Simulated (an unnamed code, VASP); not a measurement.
**Two plane-wave programs on Zn5SiAg2Te8**

```
CELL_PARAMETERS angstrom
-6.22133 6.33692 -0.04122
-6.17593 0.00290 6.17592
0.04128 6.33694 6.22135
ATOMIC_POSITIONS crystal
Si 0.50319 0.99830 0.00006
Zn 0.98354 0.01148 0.01444
Zn 0.98360 0.49088 0.01454
Zn 0.51487 0.48671 0.01173
Zn 0.51758 0.01147 0.48036
Zn 0.51767 0.49084 0.48051
Ag 0.00340 0.99758 0.50032
Ag 0.99808 0.50325 0.49493
Te 0.87318 0.87926 0.37004
Te 0.38640 0.87427 0.36522
Te 0.87339 0.37694 0.37025
Te 0.86836 0.87432 0.88329
Te 0.37530 0.37570 0.37384
Te 0.37716 0.87490 0.87394
Te 0.87698 0.37570 0.87215
Te 0.37717 0.37416 0.87409
```

Alike in both runs: functional PBE; k mesh 3 × 3 × 3; occupations gaussian, width 0.1 eV; no spin polarisation.

The unnamed code relaxed the structure, and its values are those at the end. VASP's run is a single point on that final structure, the one shown.

|  | VASP | unnamed code |
| --- | --- | --- |
| version | VASP 6.6.1 | unnamed code |
| potentials or method | VASP PAW PBE potentials, release 64 (Si, Zn, Ag, Te) | scalar-relativistic, plane waves, PAW |
| plane-wave cutoff (eV) | 520 | 420 |
| valence electrons in the cell | 134 | 230 |

```tsv
	VASP	unnamed code	unnamed code less VASP
gap on the k mesh at the Fermi level (eV)	0.04	0.04	+0.002
least direct gap on the mesh (eV)	0.23	0.23	0.000
pressure (GPa)	0.0	0.0	-0.03
rms of the force components (eV/Å)	0.010	0.006	-0.0034
```

The functional is the same, so the differences come from potentials, cutoffs and numerics. VASP's potentials hold 134 valence electrons a cell and the unnamed code's 230, so a difference there can come from the potentials and not from the codes.

Neither program's run includes spin-orbit coupling.

Time and hardware:

|  | unnamed code | VASP |
| --- | --- | --- |
| wall time | 93 s | not given |
| run on | 4 threads | 1 core |
| processor | Intel Xeon 6975P-C (Granite Rapids) | Intel Xeon 8259CL |
| launch command | `dft run input.yaml --threads 4 --pin off --max-ram 9216MiB --backend cpu --events-out ev --progress --plain --runs-dir out` | `mpirun -np 1 vasp_std > vasp.out` |

Each run was timed once on a host shared with other jobs, which can slow it. The unnamed code's time covers its whole relaxation, of 5 steps. The unnamed code was a development build.
